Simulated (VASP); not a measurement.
# B6P6H (a cell with a defect) in VASP: notebook

B6P6H (a cell with a defect) is run at these levels: PBE; tasks: single point.

Everything below comes from runs of VASP 6.6.1. Logs are shortened: lines on timing, memory, paths and dates and some standing lists are left out, and cuts for length are marked.

## 1. The cell of the first run

The cell holds a defect, 13 atoms: a = 5.306 Å, b = 5.542 Å, c = 5.542 Å, α = 120.00°, β = 90.00°, γ = 90.00°.

## 2. Single point, PBE

Contents of INCAR:

```
SYSTEM = B6P6H
PREC = Accurate
ENCUT = 420
EDIFF = 1E-6
ISMEAR = 0
SIGMA = 0.05
LREAL = .FALSE.
LASPH = .TRUE.
NELM = 120
ALGO = Normal
ISIF = 2
LWAVE = .FALSE.
LCHARG = .FALSE.
GGA = PE
NELECT = 48.0
NBANDS = 36
GGA_COMPAT = .FALSE.
```

Contents of KPOINTS:

```
Automatic mesh
0
G
  4 6 6
  0 0 0
```

Contents of POSCAR:

```
B6P6H
1.0
    0.0000000000      0.0000000000     -5.3056159552
    4.7996152817      2.7710591750      0.0000000000
    0.0000000001     -5.5421183499      0.0000000000
B P H
6 6 1
Direct
    0.4996208853      0.6666666667      0.6666666667
    0.4996208853      0.3333333333      1.0000000000
    0.4996208853      1.0000000000      0.3333333333
    0.9996208853      0.3333333333      0.3333333333
    0.9996208853      1.0000000000      0.6666666667
    0.9996208853      0.6666666667      0.0000000000
    0.1253791147      0.6666666667      0.6666666667
    0.1253791147      0.3333333333      1.0000000000
    0.1253791147      1.0000000000      0.3333333333
    0.6253791147      0.3333333333      0.3333333333
    0.6253791147      1.0000000000      0.6666666667
    0.6253791147      0.6666666667      0.0000000000
    1.9162875520      1.0833333333      0.8333333333
```

Potentials or basis: VASP PAW PBE potentials, release 64 (B, P, H).

Run with:

```
$ cat potpaw_PBE.64/B/POTCAR potpaw_PBE.64/P/POTCAR potpaw_PBE.64/H/POTCAR > POTCAR
$ mpirun -np 1 vasp_std > vasp.out
```

OUTCAR:

```text
SYSTEM = B6P6H
   PREC = Accurate
   ENCUT = 420
   EDIFF = 1E-6
   ISMEAR = 0
   LREAL = .FALSE.
   LASPH = .TRUE.
   NELM = 120
   ISIF = 2
   GGA = PE
   NELECT = 48.0

 ion  position               nearest neighbor table
   1  0.500  0.667  0.667-  11 1.96  12 1.96  10 1.96   7 1.99
   2  0.500  0.333  0.000-  11 1.96  10 1.96  12 1.96   8 1.99
   3  0.500  0.000  0.333-  10 1.96  12 1.96  11 1.96   9 1.99
   4  1.000  0.333  0.333-   9 1.96   8 1.96   7 1.96  10 1.99
   5  1.000  0.000  0.667-  13 0.91   7 1.96   8 1.96   9 1.96  11 1.99
   6  1.000  0.667  0.000-   9 1.96   7 1.96   8 1.96  12 1.99
   7  0.125  0.667  0.667-   5 1.96   6 1.96   4 1.96   1 1.99
   8  0.125  0.333  0.000-  13 1.65   5 1.96   4 1.96   6 1.96   2 1.99
   9  0.125  0.000  0.333-   4 1.96   6 1.96   5 1.96   3 1.99
  10  0.625  0.333  0.333-   3 1.96   2 1.96   1 1.96   4 1.99
  11  0.625  0.000  0.667-  13 1.74   1 1.96   2 1.96   3 1.96   5 1.99
  12  0.625  0.667  0.000-   3 1.96   1 1.96   2 1.96   6 1.99
  13  0.916  0.083  0.833-   5 0.91   8 1.65  11 1.74

  LATTYP: Found a hexagonal cell.
 ALAT       =     5.5421183498
 C/A-ratio  =     0.9573263543

  Lattice vectors:

 A1 = (   4.7996152817,   2.7710591750,   0.0000000000)
 A2 = (   0.0000000001,  -5.5421183499,   0.0000000000)
 A3 = (   0.0000000000,   0.0000000000,  -5.3056159552)

Analysis of symmetry for initial positions (statically):
=====================================================================
 Subroutine PRICEL returns:
 Original cell was already a primitive cell.

 Routine SETGRP: Setting up the symmetry group for a
 hexagonal supercell.

 Subroutine GETGRP returns: Found  1 space group operations
 (whereof  1 operations were pure point group operations)
 out of a pool of 24 trial point group operations.

The static configuration has the point symmetry C_1 .

Analysis of symmetry for dynamics (positions and initial velocities):
=====================================================================
 Subroutine PRICEL returns:
 Original cell was already a primitive cell.

 Routine SETGRP: Setting up the symmetry group for a
 hexagonal supercell.

 Subroutine GETGRP returns: Found  1 space group operations
 (whereof  1 operations were pure point group operations)
 out of a pool of 24 trial point group operations.

The dynamic configuration has the point symmetry C_1 .

 Subroutine INISYM returns: Found  1 space group operations
 (whereof  1 operations are pure point group operations),
 and found     1 'primitive' translations

----------------------------------------------------------------------------------------

                                     Primitive cell

  volume of cell :     141.1296

  direct lattice vectors                    reciprocal lattice vectors
     0.000000000  0.000000000 -5.305615955     0.000000000  0.000000000 -0.188479530
     4.799615282  2.771059175  0.000000000     0.208350033  0.000000000  0.000000000
     0.000000000 -5.542118350  0.000000000     0.104175016 -0.180436421  0.000000000

  length of vectors
     5.305615955  5.542118350  5.542118350     0.188479530  0.208350033  0.208350033

  position of ions in fractional coordinates (direct lattice)
     0.499620885  0.666666667  0.666666667
     0.499620885  0.333333333  0.000000000
     0.499620885  1.000000000  0.333333333
     0.999620885  0.333333333  0.333333333
     0.999620885  1.000000000  0.666666667
     0.999620885  0.666666667  0.000000000
     0.125379115  0.666666667  0.666666667
     0.125379115  0.333333333  0.000000000
     0.125379115  1.000000000  0.333333333
     0.625379115  0.333333333  0.333333333
     0.625379115  1.000000000  0.666666667
     0.625379115  0.666666667  0.000000000
     0.916287552  0.083333333  0.833333333

  ion indices of the primitive-cell ions
   primitive index   ion index
                 1           1
                 2           2
                 3           3
                 4           4
                 5           5
                 6           6
                 7           7
                 8           8
                 9           9
                10          10
                11          11
                12          12
                13          13

----------------------------------------------------------------------------------------

 KPOINTS: Automatic mesh

Automatic generation of k-mesh.
 Grid dimensions read from file:
 generate k-points for:    4    6    6

 Generating k-lattice:

  Cartesian coordinates                     Fractional coordinates (reciprocal lattice)
     0.000000000  0.000000000 -0.047119882     0.250000000  0.000000000  0.000000000
     0.034725005  0.000000000  0.000000000     0.000000000  0.166666667 -0.000000000
     0.017362503 -0.030072737  0.000000000     0.000000000  0.000000000  0.166666667

  Length of vectors
     0.047119882  0.034725005  0.034725005

  Shift w.r.t. Gamma in fractional coordinates (k-lattice)
     0.000000000  0.000000000  0.000000000

 Subroutine IBZKPT returns following result:
 ===========================================

 Found     76 irreducible k-points:

 Following reciprocal coordinates:
            Coordinates               Weight
  0.000000  0.000000  0.000000      1.000000
  0.250000  0.000000  0.000000      2.000000
  0.500000  0.000000  0.000000      1.000000
  0.000000  0.166667  0.000000      2.000000
  0.000000  0.000000  0.166667      2.000000
  0.000000 -0.166667  0.166667      2.000000
[... 16 lines left out ...]
  0.250000  0.000000 -0.333333      2.000000
  0.250000  0.333333 -0.333333      2.000000
 [... further k-points ...]
   k-points           NKPTS =     76   k-points in BZ     NKDIM =     76   number of bands    NBANDS=     36
   number of dos      NEDOS =    301   number of ions     NIONS =     13
   total plane-waves  NPLWV =  57600
   dimension x,y,z NGX =    36 NGY =   40 NGZ =   40
   dimension x,y,z NGXF=    72 NGYF=   80 NGZF=   80
   ions per type =               6   6   1
   NGX,Y,Z   is equivalent  to a cutoff of  11.28, 12.00, 12.00 a.u.
   NGXF,Y,Z  is equivalent  to a cutoff of  22.56, 24.00, 24.00 a.u.
 SYSTEM =  B6P6H
   PREC   = accura    normal or accurate (medium, high low for compatibility)
   ISTART =      0    job   : 0-new  1-cont  2-samecut
   ICHARG =      2    charge: 1-file 2-atom 10-const
   ISPIN  =      1    spin polarized calculation?
   LNONCOLLINEAR =      F non collinear calculations
   LSORBIT =      F    spin-orbit coupling
   LASPH  =      T    aspherical Exc in radial PAW
   ENCUT  =  420.0 eV  30.87 Ry    5.56 a.u.   8.87  9.26  9.26*2*pi/ulx,y,z
   NELM   =    120;   NELMIN=  2; NELMDL= -5     # of ELM steps
   EDIFF  = 0.1E-05   stopping-criterion for ELM
   LREAL  =      F    real-space projection
   EDIFFG = 0.1E-04   stopping-criterion for IOM
   NSW    =      0    number of steps for IOM
   IBRION =     -1    ionic relax: 0-MD 1-quasi-New 2-CG
   NFREE  =      0    steps in history (QN), initial steepest desc. (CG)
   ISIF   =      2    stress and relaxation
   ISYM   =      2    0-nonsym 1-usesym 2-fastsym
   POTIM  = 0.5000    time-step for ionic-motion
   TEBEG  =    0.0;   TEEND  =   0.0 temperature during run
   PSTRESS=    0.0 pullay stress
   NELECT =      48.0000    total number of electrons
   NUPDOWN=      -1.0000    fix difference up-down
   EMIN   =  10.00;   EMAX   =-10.00  energy-range for DOS
   EFERMI =   0.00;   METHOD = LEGACY
   ISMEAR =     0;   SIGMA  =   0.05  broadening in eV -4-tet -1-fermi 0-gaus
   EFERMI_NEDOS =   21; number of points for ismear=-14 and -15
   IALGO  =     38    algorithm
   IMIX   =      4    mixing-type and parameters
     AMIX     =   0.40;   BMIX     =  1.00
     AMIX_MAG =   1.60;   BMIX_MAG =  1.00
  volume/ion in A,a.u.               =      10.86        73.26
  Fermi-wavevector in a.u.,A,eV,Ry     =   1.142745  2.159474 17.767379  1.305866
  Thomas-Fermi vector in A             =   2.279442
   LORBIT       =      0    0 simple, 1 ext, 2 COOP (PROOUT), +10 PAW based schemes
   GGA     = PE    functional components
   LHFCALC =     F    Hartree Fock is set to
   AEXX    =    0.0000 exact exchange contribution
   IVDW    =     0    specifies the selected vdW correction
   LEPSILON=     F    determine dielectric tensor
   LRPA    =     F    only Hartree local field effects (RPA)
 non-spin polarized calculation
 Gauss-broadening in eV      SIGMA  =   0.05
  energy-cutoff  :      420.00
  volume of cell :      141.13
 maximum number of plane-waves:      2790
   NGX = 17   NGY = 19   NGZ = 19

 number of electron      48.0000000 magnetization

 Free energy of the ion-electron system (eV)
  ---------------------------------------------------
  ext. energy  EPLUGINS =         0.00000000
  ---------------------------------------------------
  free energy    TOTEN  =       -84.34970952 eV

  energy without entropy =      -84.34970952  energy(sigma->0) =      -84.34970952

 E-fermi :   8.0023     XC(G=0): -10.8481

 val. band max:        7.7389488358   @ k =   0.0000   0.0000   0.0000
 cond. band min:       8.3095970661   @ k =   0.0000   0.0000   0.0000
 fundamental gap:      0.5706482303
 Fermi energy:         8.0022594251

 k-point     1 :       0.0000    0.0000    0.0000
  band No.  band energies     occupation
      1      -8.6683      2.00000
      2      -5.6803      2.00000
      3      -4.7743      2.00000
      4      -3.8582      2.00000
      5      -3.6678      2.00000
      6      -3.4409      2.00000
[... 28 lines left out ...]
     35      15.1192      0.00000
     36      15.2111      0.00000
[... 866 lines left out ...]
      6      -3.5548      2.00000
[... 28 lines left out ...]
     35      12.9494      0.00000
     36      13.0473      0.00000

 [... further k-points ...]

------------------------ aborting loop because EDIFF is reached ----------------------------------------

  FORCE on cell =-STRESS in cart. coord.  units (eV):
  Direction    XX          YY          ZZ          XY          YZ          ZX
  --------------------------------------------------------------------------------------
  -------------------------------------------------------------------------------------
  Total       -6.5422577     -3.2966270     -5.3548204     -4.2706074     -3.2282403      1.4204426
  in kB      -74.2711578    -37.4250472    -60.7907444    -48.4821864    -36.6486861     16.1256134
  external PRESSURE =     -57.4956498 kB  Pullay stress =       0.0000000 kB

 VOLUME and BASIS-vectors are now :
 -----------------------------------------------------------------------------
  energy-cutoff  :      420.00
  volume of cell :      141.13
      direct lattice vectors                 reciprocal lattice vectors
     0.000000000  0.000000000 -5.305615955     0.000000000  0.000000000 -0.188479530
     4.799615282  2.771059175  0.000000000     0.208350033  0.000000000  0.000000000
     0.000000000 -5.542118350  0.000000000     0.104175016 -0.180436421  0.000000000

 POSITION                                       TOTAL-FORCE (eV/Angst)
 -----------------------------------------------------------------------------------
      3.19974     -1.84737     -2.65080         0.007209     -0.023237     -0.306633
      1.59987      0.92369     -2.65080        -0.141360      0.046193     -0.325933
      0.00000     -1.84737     -2.65080         0.047036      0.013263     -0.258619
      1.59987     -0.92369     -5.30360        -0.134271      0.029070      0.175987
      0.00000     -3.69475     -5.30360        -7.199377     10.844121     -7.220521
      3.19974      1.84737     -5.30360        -0.267873     -0.023220      0.326922
      3.19974     -1.84737     -0.66521        -0.198978      0.031436     -0.462893
      1.59987      0.92369     -0.66521         1.775858     -0.629966     -1.635522
      0.00000     -1.84737     -0.66521         0.319745      0.036115     -0.163821
      1.59987     -0.92369     -3.31802         0.013467     -0.101881      0.281106
      0.00000     -3.69475     -3.31802        -0.541073      0.569416      2.096766
      3.19974      1.84737     -3.31802         0.019931      0.051641      0.322355
      0.39997     -4.38751     -4.86147         6.299687    -10.842951      7.170806
 -----------------------------------------------------------------------------------
    total drift:                               -0.000106      0.000203      0.000021

  FREE ENERGIE OF THE ION-ELECTRON SYSTEM (eV)
  ---------------------------------------------------
  free  energy   TOTEN  =       -84.3497095224 eV

  energy  without entropy=      -84.3497095224  energy(sigma->0) =      -84.34970952
```

Wall time 6.7 min (1 thread of Oxide Virtual Turin-like, shared host); peak memory 0.32 GiB.

What came out:

```
Free energy   : -84.3497 eV
Largest force : 14.885 eV/Å
```

Forces in eV/Å, atoms in the order of the input:
```
B     0.007  -0.023  -0.307
B    -0.141   0.046  -0.326
B     0.047   0.013  -0.259
B    -0.134   0.029   0.176
B    -7.199  10.844  -7.221
B    -0.268  -0.023   0.327
P    -0.199   0.031  -0.463
P     1.776  -0.630  -1.636
P     0.320   0.036  -0.164
P     0.013  -0.102   0.281
P    -0.541   0.569   2.097
P     0.020   0.052   0.322
H     6.300 -10.843   7.171
```

Caveat: the cell carries a net charge on a neutralising background, which shifts energy and pressure; the cell is charged against a uniform background, so pressure and absolute levels hang on convention.

## 3. Single point, PBE

Contents of INCAR:

```
PREC = Accurate ; ENCUT = 420
EDIFF = 1E-6 ; ISMEAR = 0
SIGMA = 0.05 ; LREAL = F
LASPH = T ; NELM = 120
ALGO = Normal ; ISIF = 2
LWAVE = F ; LCHARG = T
GGA = PE ; LELF = T
LVHAR = T ; NELECT = 48.0
NBANDS = 36 ; GGA_COMPAT = F
```

Contents of KPOINTS:

```
Automatic mesh
0
Gamma
  4 6 6
```

POSCAR, as its differences from that of step 2:

```diff
@@ -20,2 +20,2 @@
     0.6253791147      0.6666666667      0.0000000000
-    1.9162875520      1.0833333333      0.8333333333
+    1.9162875520      1.1388888889      0.9444444444
```

Potentials or basis: VASP PAW PBE potentials, release 64 (B, P, H).

Run with:

```
$ cat potpaw_PBE.64/B/POTCAR potpaw_PBE.64/P/POTCAR potpaw_PBE.64/H/POTCAR > POTCAR
$ mpirun -np 1 vasp_std > vasp.out
```

Wall time 7.5 min (1 thread of Oxide Virtual Turin-like, shared host); peak memory 0.32 GiB.

It converged, with:

- Free energy: -86.0558 eV
- Largest force: 3.569 eV/Å

Forces on the atoms (eV/Å):
```
B    0.047 -0.017 -0.185
B   -0.364 -0.100 -0.378
B    0.042  0.040 -0.164
B   -0.004 -0.447  0.292
B   -1.039  0.063  0.457
B   -0.287 -0.101  0.476
P   -0.091 -0.011 -0.472
P    2.667  0.068 -2.371
P    0.302  0.108 -0.435
P    0.044 -0.250  0.490
P   -0.418  0.321  1.145
P    0.070  0.079  0.484
H   -0.971  0.249  0.661
```

Levels at points of the mesh, in eV from the Fermi level:
```tsv
k point	band 21	band 22	band 23	band 24	band 25	band 26	band 27	band 28
(0.00, 0.00, 0.00)	-2.25	-0.59	-0.36	-0.10	0.10	1.08	2.13	2.58
(0.50, 0.00, 0.00)	-1.95	-1.64	-1.18	-1.16	1.03	2.81	3.08	3.15
(0.00, 0.50, 0.00)	-2.44	-2.30	-2.20	-2.11	0.85	1.56	3.03	3.38
(0.00, 0.00, 0.50)	-2.31	-2.27	-2.25	-2.15	0.25	2.63	2.98	3.23
(0.00, 0.50, 0.50)	-2.36	-2.27	-2.12	-2.07	1.05	1.61	2.78	3.24
(0.50, 0.50, 0.00)	-3.50	-3.40	-3.37	-3.28	1.06	1.91	2.32	2.64
(0.50, 0.00, 0.50)	-3.48	-3.40	-3.36	-3.29	0.61	2.15	2.44	2.60
(0.50, 0.50, 0.50)	-3.50	-3.41	-3.35	-3.27	1.13	1.85	2.37	2.56
```

Caveat: the cell carries a net charge on a neutralising background, which shifts energy and pressure; the cell is charged against a uniform background, so pressure and absolute levels hang on convention.
